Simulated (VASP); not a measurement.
# I (Im-3m) in VASP: settings compared, part 2 of 2

VASP 6.6.1.

## Step 4: Electric field gradients, PBE (38.01 Å³/atom)

This run uses another cell than the first one, of 38.01 Å³/atom.

Input file INCAR:

```
PREC = Accurate
ENCUT = 520
EDIFF = 1E-8
ISMEAR = -1
SIGMA = 0.03
LREAL = False
LASPH = True
NELM = 80
ALGO = Normal
ISIF = 2
LWAVE = False
LCHARG = False
GGA = PE
LEFG = True
NBANDS = 10
```

Input file KPOINTS:

```
Automatic mesh
0
Gamma
  14 14 14
```

Input file POSCAR:

```
I
1.0
   -2.1181540034      2.1181540034      2.1181540034
    2.1181540034     -2.1181540034      2.1181540034
    2.1181540034      2.1181540034     -2.1181540034
I
1
Direct
    0.0000000000      0.0000000000      0.0000000000
```

Potentials or basis: VASP PAW PBE potentials, release 64 (I).

Started as:

```sh
> cat potpaw_PBE.64/I/POTCAR > POTCAR
> mpirun -np 1 vasp_std > vasp.out
```

OUTCAR:

```text
PREC = Accurate
   ENCUT = 520
   EDIFF = 1E-8
   ISMEAR = -1
   LREAL = False
   LASPH = True
   NELM = 80
   ISIF = 2
   GGA = PE

 ion  position               nearest neighbor table
   1  0.000  0.000  0.000-

  LATTYP: Found a body centered cubic cell.
 ALAT       =     4.2363080068

  Lattice vectors:

 A1 = (  -2.1181540034,   2.1181540034,   2.1181540034)
 A2 = (   2.1181540034,  -2.1181540034,   2.1181540034)
 A3 = (   2.1181540034,   2.1181540034,  -2.1181540034)

Analysis of symmetry for initial positions (statically):
=====================================================================
 Subroutine PRICEL returns:
 Original cell was already a primitive cell.

 Routine SETGRP: Setting up the symmetry group for a
 body centered cubic supercell.

 Subroutine GETGRP returns: Found 48 space group operations
[... 491 lines left out ...]
  external PRESSURE =     -11.6487179 kB  Pullay stress =       0.0000000 kB

 VOLUME and BASIS-vectors are now :
 -----------------------------------------------------------------------------
  energy-cutoff  :      520.00
  volume of cell :       38.01
      direct lattice vectors                 reciprocal lattice vectors
    -2.118154003  2.118154003  2.118154003     0.000000000  0.236054602  0.236054602
     2.118154003 -2.118154003  2.118154003     0.236054602  0.000000000  0.236054602
     2.118154003  2.118154003 -2.118154003     0.236054602  0.236054602  0.000000000

 POSITION                                       TOTAL-FORCE (eV/Angst)
 -----------------------------------------------------------------------------------
      0.00000      0.00000      0.00000         0.000000      0.000000      0.000000
 -----------------------------------------------------------------------------------
    total drift:                                0.000000      0.000000      0.000000

  FREE ENERGIE OF THE ION-ELECTRON SYSTEM (eV)
  ---------------------------------------------------
  free  energy   TOTEN  =        -1.0488725382 eV

  energy  without entropy=       -1.0409644233  energy(sigma->0) =       -1.04491848

 Electric field gradients (V/A^2)
---------------------------------------------------------------------
 ion       V_xx      V_yy      V_zz      V_xy      V_xz      V_yz
---------------------------------------------------------------------
   1      -0.000    -0.000    -0.000     0.000     0.000     0.000
---------------------------------------------------------------------

 Electric field gradients after diagonalization (V/A^2)
 (convention: |V_zz| > |V_xx| > |V_yy|)
----------------------------------------------------------------------
 ion       V_xx      V_yy      V_zz     asymmetry (V_yy - V_xx)/ V_zz
----------------------------------------------------------------------
   1      -0.000    -0.000     0.000       0.000
----------------------------------------------------------------------

           NMR quadrupolar parameters

 Cq : quadrupolar parameter    Cq=e*Q*V_zz/h
 eta: asymmetry parameters     (V_yy - V_xx)/ V_zz
 Q  : nuclear electric quadrupole moment in mb (millibarn)
----------------------------------------------------------------------
 ion       Cq(MHz)       eta       Q (mb)
----------------------------------------------------------------------
   1       0.000       0.000       1.000
----------------------------------------------------------------------
```

OSZICAR:

```text
N       E                     dE             d eps       ncg     rms          rms(c)
DAV:   1     0.194536687426E+02    0.19454E+02   -0.24066E+03  2080   0.490E+02
DAV:   2    -0.225677741840E+00   -0.19679E+02   -0.19296E+02  2736   0.819E+01
DAV:   3    -0.104071296094E+01   -0.81504E+00   -0.80018E+00  2554   0.165E+01
DAV:   4    -0.104822992808E+01   -0.75170E-02   -0.75129E-02  2606   0.197E+00
DAV:   5    -0.104833155857E+01   -0.10163E-03   -0.10163E-03  2540   0.212E-01    0.299E+00
DAV:   6    -0.104822697833E+01    0.10458E-03   -0.20401E-03  2438   0.219E-01    0.183E+00
DAV:   7    -0.104887404997E+01   -0.64707E-03   -0.37888E-03  2356   0.308E-01    0.119E-01
DAV:   8    -0.104887256000E+01    0.14900E-05   -0.19091E-04  2370   0.660E-02    0.161E-02
DAV:   9    -0.104887308352E+01   -0.52352E-06   -0.38752E-06  2542   0.136E-02    0.613E-03
DAV:  10    -0.104887252134E+01    0.56218E-06   -0.10614E-06  2464   0.446E-03    0.476E-03
DAV:  11    -0.104887248179E+01    0.39544E-07   -0.22490E-07  2388   0.282E-03    0.119E-03
DAV:  12    -0.104887249638E+01   -0.14589E-07   -0.33107E-09  1770   0.368E-04    0.884E-04
DAV:  13    -0.104887253587E+01   -0.39494E-07   -0.18447E-09  1252   0.209E-04    0.136E-04
DAV:  14    -0.104887253817E+01   -0.22998E-08   -0.22466E-10  1204   0.780E-05
   1 F= -.10488725E+01 E0= -.10449185E+01  d E =-.790811E-02
```

Wall time 30 s (1 thread of Intel Xeon 8481C, shared host); peak memory 0.18 GiB.

What came out:

```
Free energy                             : -1.0489 eV
Pressure                                : -1.2 GPa
Band gap on the k mesh                  : zero (an odd number of electrons rules out a gap without spin polarisation)
Largest electric field gradient by atom : under 0.05 V/Å² on every atom
```

Caveat: spin-orbit coupling is left out, which moves the levels of the heavy elements; an odd number of electrons without spin polarisation forces a metal; a magnetic or distorted state may lie lower.

## Step 5: Single point, PBE

Input file POSCAR:

```
I
1.0
   -2.0774101275      2.0774101275      2.0774101275
    2.0774101275     -2.0774101275      2.0774101275
    2.0774101275      2.0774101275     -2.0774101275
I
1
Direct
    0.0000000000      0.0000000000      0.0000000000
```

Input file INCAR.step1:

```
SYSTEM = I
ALGO = Normal
EDIFF = 1E-7
ENCUT = 520
GGA = PE
ISIF = 2
ISMEAR = -1
LASPH = .TRUE.
LCHARG = .TRUE.
LREAL = .FALSE.
LWAVE = .FALSE.
NBANDS = 10
NELM = 100
PREC = Accurate
SIGMA = 0.03
```

Input file KPOINTS.step1:

```
k-points
0
G
  14 14 14
  0 0 0
```

Input file INCAR.step2:

```
SYSTEM = I
ALGO = Normal
EDIFF = 1E-7
ENCUT = 520
GGA = PE
ICHARG = 11
ISIF = 2
ISMEAR = -5
LASPH = .TRUE.
LCHARG = .FALSE.
LORBIT = 11
LREAL = .FALSE.
LWAVE = .FALSE.
NBANDS = 10
NEDOS = 1001
NELM = 100
PREC = Accurate
SIGMA = 0.03
```

Input file KPOINTS.step2:

```
k-points
0
G
  21 21 21
  0 0 0
```

Started as:

```sh
> cat potpaw_PBE.64/I/POTCAR > POTCAR
> cp INCAR.step1 INCAR
> cp KPOINTS.step1 KPOINTS
> mpirun -np 1 vasp_std > vasp.out
> cp INCAR.step2 INCAR
> cp KPOINTS.step2 KPOINTS
> mpirun -np 1 vasp_std > vasp.out
```

Wall time 33 s (1 thread of Intel Xeon 8481C, shared host); peak memory 0.23 GiB.

Results (log left out):

| Quantity | Value |
| --- | --- |
| Valence electrons inside the program's atomic spheres | I 4.16 |

Levels at points of the mesh, in eV from the Fermi level:
| k point | band 1 | band 2 | band 3 | band 4 | band 5 | band 6 | band 7 | band 8 | band 9 |
| --- | --- | --- | --- | --- | --- | --- | --- | --- | --- |
| (0.00, 0.00, 0.00) | -13.40 | 0.81 | 0.81 | 0.81 | 6.92 | 9.76 | 9.76 | 9.76 | 12.02 |

Caveat: spin-orbit coupling is left out, which moves the levels of the heavy elements; an odd number of electrons without spin polarisation forces a metal; a magnetic or distorted state may lie lower.

## Step 6: Electric field gradients, PBE (34.79 Å³/atom)

This run uses another cell than the first one, of 34.79 Å³/atom.

Input file INCAR:

```
SYSTEM = I
  PREC = Accurate
  ENCUT = 520
  EDIFF = 1E-8
  ISMEAR = -1
  SIGMA = 0.03
  LREAL = .FALSE.
  LASPH = .TRUE.
  NELM = 60
  ALGO = Normal
  ISIF = 2
  LWAVE = .FALSE.
  LCHARG = .FALSE.
  GGA = PE
  LEFG = .TRUE.
  NBANDS = 10
```

Input file KPOINTS:

```
Automatic mesh
0
G
  14 14 14
  0 0 0
```

Input file POSCAR:

```
I
1.0
   -2.0564247520      2.0564247520      2.0564247520
    2.0564247520     -2.0564247520      2.0564247520
    2.0564247520      2.0564247520     -2.0564247520
I
1
Direct
    0.0000000000      0.0000000000      0.0000000000
```

Potentials or basis: VASP PAW PBE potentials, release 64 (I).

Started as:

```sh
> cat potpaw_PBE.64/I/POTCAR > POTCAR
> mpirun -np 1 vasp_std > vasp.out
```

OUTCAR:

```text
SYSTEM = I
   PREC = Accurate
   ENCUT = 520
   EDIFF = 1E-8
   ISMEAR = -1
   LREAL = .FALSE.
   LASPH = .TRUE.
   NELM = 60
   ISIF = 2
   GGA = PE

 ion  position               nearest neighbor table
   1  0.000  0.000  0.000-

  LATTYP: Found a body centered cubic cell.
 ALAT       =     4.1128495040

  Lattice vectors:

 A1 = (  -2.0564247520,   2.0564247520,   2.0564247520)
 A2 = (   2.0564247520,  -2.0564247520,   2.0564247520)
 A3 = (   2.0564247520,   2.0564247520,  -2.0564247520)

Analysis of symmetry for initial positions (statically):
=====================================================================
 Subroutine PRICEL returns:
 Original cell was already a primitive cell.

 Routine SETGRP: Setting up the symmetry group for a
 body centered cubic supercell.

 Subroutine GETGRP returns: Found 48 space group operations
 (whereof 48 operations were pure point group operations)
 out of a pool of 48 trial point group operations.

The static configuration has the point symmetry O_h .

Analysis of symmetry for dynamics (positions and initial velocities):
=====================================================================
 Subroutine PRICEL returns:
 Original cell was already a primitive cell.

 Routine SETGRP: Setting up the symmetry group for a
 body centered cubic supercell.

 Subroutine GETGRP returns: Found 48 space group operations
 (whereof 48 operations were pure point group operations)
 out of a pool of 48 trial point group operations.

The dynamic configuration has the point symmetry O_h .

 Subroutine INISYM returns: Found 48 space group operations
 (whereof 48 operations are pure point group operations),
 and found     1 'primitive' translations

----------------------------------------------------------------------------------------

                                     Primitive cell

  volume of cell :      34.7855

  direct lattice vectors                    reciprocal lattice vectors
    -2.056424752  2.056424752  2.056424752     0.000000000  0.243140431  0.243140431
     2.056424752 -2.056424752  2.056424752     0.243140431  0.000000000  0.243140431
     2.056424752  2.056424752 -2.056424752     0.243140431  0.243140431  0.000000000

  length of vectors
     3.561832152  3.561832152  3.561832152     0.343852495  0.343852495  0.343852495

  position of ions in fractional coordinates (direct lattice)
     0.000000000  0.000000000  0.000000000

  ion indices of the primitive-cell ions
   primitive index   ion index
                 1           1

----------------------------------------------------------------------------------------

 KPOINTS: Automatic mesh

Automatic generation of k-mesh.
 Grid dimensions read from file:
 generate k-points for:   14   14   14

 Generating k-lattice:

  Cartesian coordinates                     Fractional coordinates (reciprocal lattice)
[... 69 lines left out ...]
   TEBEG  =    0.0;   TEEND  =   0.0 temperature during run
   PSTRESS=    0.0 pullay stress
   NELECT =       7.0000    total number of electrons
   NUPDOWN=      -1.0000    fix difference up-down
   EMIN   =  10.00;   EMAX   =-10.00  energy-range for DOS
   EFERMI =   0.00;   METHOD = LEGACY
   ISMEAR =    -1;   SIGMA  =   0.03  broadening in eV -4-tet -1-fermi 0-gaus
   EFERMI_NEDOS =   21; number of points for ismear=-14 and -15
   IALGO  =     38    algorithm
   IMIX   =      4    mixing-type and parameters
     AMIX     =   0.40;   BMIX     =  1.00
     AMIX_MAG =   1.60;   BMIX_MAG =  1.00
  volume/ion in A,a.u.               =      34.79       234.74
  Fermi-wavevector in a.u.,A,eV,Ry     =   0.959345  1.812899 12.522017  0.920342
  Thomas-Fermi vector in A             =   2.088533
   LORBIT       =      0    0 simple, 1 ext, 2 COOP (PROOUT), +10 PAW based schemes
   GGA     = PE    functional components
   LHFCALC =     F    Hartree Fock is set to
   AEXX    =    0.0000 exact exchange contribution
   IVDW    =     0    specifies the selected vdW correction
   LEPSILON=     F    determine dielectric tensor
   LRPA    =     F    only Hartree local field effects (RPA)
 non-spin polarized calculation
  energy-cutoff  :      520.00
  volume of cell :       34.79
 maximum number of plane-waves:       959
   NGX = 13   NGY = 13   NGZ = 13

 number of electron       7.0000001 magnetization

 Free energy of the ion-electron system (eV)
  ---------------------------------------------------
  ext. energy  EPLUGINS =         0.00000000
  ---------------------------------------------------
  free energy    TOTEN  =        -1.05482027 eV

  energy without entropy =       -1.04753769  energy(sigma->0) =       -1.05117898

 E-fermi :   4.7318     XC(G=0):  -9.1375

 val. band max:        4.7309774308   @ k =  -0.4286  -0.4286   0.0714
 cond. band min:       4.7354282214   @ k =  -0.1429   0.1429   0.1429
 fundamental gap:      0.0044507906
 Fermi energy:         4.7318072087

 k-point     1 :       0.0000    0.0000    0.0000
  band No.  band energies     occupation
      1      -8.8866      2.00000
      2       5.5699      0.00000
      3       5.5699      0.00000
      4       5.5699      0.00000
      5      11.7846      0.00000
      6      14.4620      0.00000
      7      14.4620      0.00000
      8      14.4620      0.00000
      9      16.7548      0.00000
     10      16.7548      0.00000
[... 287 lines left out ...]
 k-point    24 :       0.3571    0.2857   -0.0000
  band No.  band energies     occupation
      1      -7.1339      2.00000
      2       0.9609      2.00000
      3       1.6569      2.00000
      4       4.5914      1.98162
      5      11.8485      0.00000
      6      14.0834      0.00000
      7      14.9718      0.00000
      8      17.6506      0.00000
      9      18.9958      0.00000
     10      20.8131      0.00000

 [... further k-points ...]

------------------------ aborting loop because EDIFF is reached ----------------------------------------

  FORCE on cell =-STRESS in cart. coord.  units (eV):
  Direction    XX          YY          ZZ          XY          YZ          ZX
  --------------------------------------------------------------------------------------
  -------------------------------------------------------------------------------------
  Total        0.1637121      0.1637121      0.1637121      0.0000000      0.0000000      0.0000000
  in kB        7.5403745      7.5403745      7.5403745      0.0000000      0.0000000      0.0000000
  external PRESSURE =       7.5403745 kB  Pullay stress =       0.0000000 kB

 VOLUME and BASIS-vectors are now :
 -----------------------------------------------------------------------------
  energy-cutoff  :      520.00
  volume of cell :       34.79
      direct lattice vectors                 reciprocal lattice vectors
    -2.056424752  2.056424752  2.056424752     0.000000000  0.243140431  0.243140431
     2.056424752 -2.056424752  2.056424752     0.243140431  0.000000000  0.243140431
     2.056424752  2.056424752 -2.056424752     0.243140431  0.243140431  0.000000000

 POSITION                                       TOTAL-FORCE (eV/Angst)
 -----------------------------------------------------------------------------------
      0.00000      0.00000      0.00000        -0.000000      0.000000      0.000000
 -----------------------------------------------------------------------------------
    total drift:                                0.000000      0.000000      0.000000

  FREE ENERGIE OF THE ION-ELECTRON SYSTEM (eV)
  ---------------------------------------------------
  free  energy   TOTEN  =        -1.0548202740 eV

  energy  without entropy=       -1.0475376879  energy(sigma->0) =       -1.05117898

 Electric field gradients (V/A^2)
---------------------------------------------------------------------
 ion       V_xx      V_yy      V_zz      V_xy      V_xz      V_yz
---------------------------------------------------------------------
   1      -0.000     0.000     0.000     0.000     0.000     0.000
---------------------------------------------------------------------

 Electric field gradients after diagonalization (V/A^2)
 (convention: |V_zz| > |V_xx| > |V_yy|)
----------------------------------------------------------------------
 ion       V_xx      V_yy      V_zz     asymmetry (V_yy - V_xx)/ V_zz
----------------------------------------------------------------------
   1      -0.000    -0.000     0.000       0.000
----------------------------------------------------------------------

           NMR quadrupolar parameters

 Cq : quadrupolar parameter    Cq=e*Q*V_zz/h
 eta: asymmetry parameters     (V_yy - V_xx)/ V_zz
 Q  : nuclear electric quadrupole moment in mb (millibarn)
----------------------------------------------------------------------
 ion       Cq(MHz)       eta       Q (mb)
----------------------------------------------------------------------
   1       0.000       0.000       1.000
----------------------------------------------------------------------
```

Wall time 22 s (1 thread of Intel Xeon 8481C, shared host); peak memory 0.18 GiB.

What came out:

- Free energy: -1.0548 eV
- Pressure: 0.8 GPa
- Band gap on the k mesh: zero (an odd number of electrons rules out a gap without spin polarisation)
- Largest electric field gradient by atom: under 0.05 V/Å² on every atom

Caveat: spin-orbit coupling is left out, which moves the levels of the heavy elements; an odd number of electrons without spin polarisation forces a metal; a magnetic or distorted state may lie lower.

## Step 7: Summary

```csv
task,level,cell,cutoff (eV),k mesh for the DOS,occupations for the DOS,gap on the mesh (eV),pressure (GPa)
electric field gradients,PBEsol,"a = 3.598 Å, angles 109.5°, 1 atom",400,-,-,none,-2.4
electric field gradients,PBE,"a = 3.525 Å, angles 109.5°, 1 atom",520,-,-,none,1.7
electric field gradients,PBE,"a = 3.669 Å, angles 109.5°, 1 atom",520,-,-,none,-1.2
single point,PBE,"a = 3.598 Å, angles 109.5°, 1 atom",520,21 × 21 × 21,tetrahedron,-,-
electric field gradients,PBE,"a = 3.562 Å, angles 109.5°, 1 atom",520,-,-,none,0.8
```

Alike in all rows: potentials or basis VASP PAW PBE potentials, release 64 (I); no spin polarisation; k mesh 14 × 14 × 14; smearing fermi-dirac 0.03 eV.

Caveats: spin-orbit coupling is left out, which moves the levels of the heavy elements; an odd number of electrons without spin polarisation forces a metal; a magnetic or distorted state may lie lower; the PAW data sets were made with another functional, which shifts forces and pressure a little (at least some runs).

Absolute energies hang on the potentials; compare differences alone.
